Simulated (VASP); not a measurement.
## Zr3Cd2: single point with PBEsol

Crystal: Zr3Cd2.

```
Zr Cd
1.0
     5.74932    0.00000    0.00000
     0.00000    5.74932    0.00000
     0.00000    0.00000    5.07683
Zr Cd
3 2
Direct
  0.00000 0.50000 0.00000
  0.50000 0.00000 0.00000
  0.00000 0.00000 0.00000
  0.50000 0.50000 0.50000
  0.50000 0.50000 0.00000
```

This cell differs from its parent crystal: biaxial strain in the a-b plane: +4.5 %, then relaxed in part.

```json
{
 "Program": "VASP 6.6.1",
 "Task": "single point",
 "Functional": "PBEsol",
 "Potentials or basis": "VASP PAW PBE potentials, release 64 (Zr_sv, Cd_sv_GW)",
 "Cutoff": "630 eV",
 "k mesh": "8 × 8 × 8",
 "Occupations": "gaussian, width 0.1 eV",
 "Spin": "no spin polarisation",
 "Dipole correction": "no",
 "Further INCAR settings": "ALGO = Normal; EDIFF = 1e-06; NBANDS = 46"
}
```

```json
{"Pressure": "-4.0 GPa", "Band gap on the k mesh": "zero (bands 38 and 39 overlap by 1.02 eV)"}
```

Stress tensor (GPa, compression positive):
```
-6.05  0.00  0.00
 0.00 -6.05  0.00
 0.00  0.00 -0.04
```

Levels at points of the mesh, in eV from the Fermi level:
| k point | band 36 | band 37 | band 38 | band 39 | band 40 | band 41 |
| --- | --- | --- | --- | --- | --- | --- |
| (0.00, 0.00, 0.00) | -0.59 | -0.59 | -0.27 | -0.27 | -0.02 | 0.53 |
| (0.50, 0.00, 0.00) | -0.48 | -0.31 | -0.18 | 0.33 | 0.71 | 0.73 |
| (0.50, 0.50, 0.00) | -0.05 | -0.05 | 0.24 | 0.58 | 0.58 | 0.93 |
| (0.00, 0.00, 0.50) | -1.11 | -1.11 | 0.76 | 0.76 | 0.80 | 1.03 |
| (0.50, 0.00, 0.50) | -0.81 | -0.76 | 0.24 | 0.46 | 0.72 | 0.87 |
| (0.50, 0.50, 0.50) | -0.33 | -0.33 | 0.07 | 0.61 | 0.61 | 1.27 |

Run time: 20 min on 1 thread of Intel(R) Xeon(R) 6975P-C (Granite Rapids) (shared host), peak memory 0.81 GiB.

Caveat: the cell differs from its parent crystal (biaxial strain in the a-b plane: +4.5 %, then relaxed in part); the stress differs along the axes, from -6 to -0 GPa; the PAW data sets were made with another functional, which shifts forces and pressure a little.
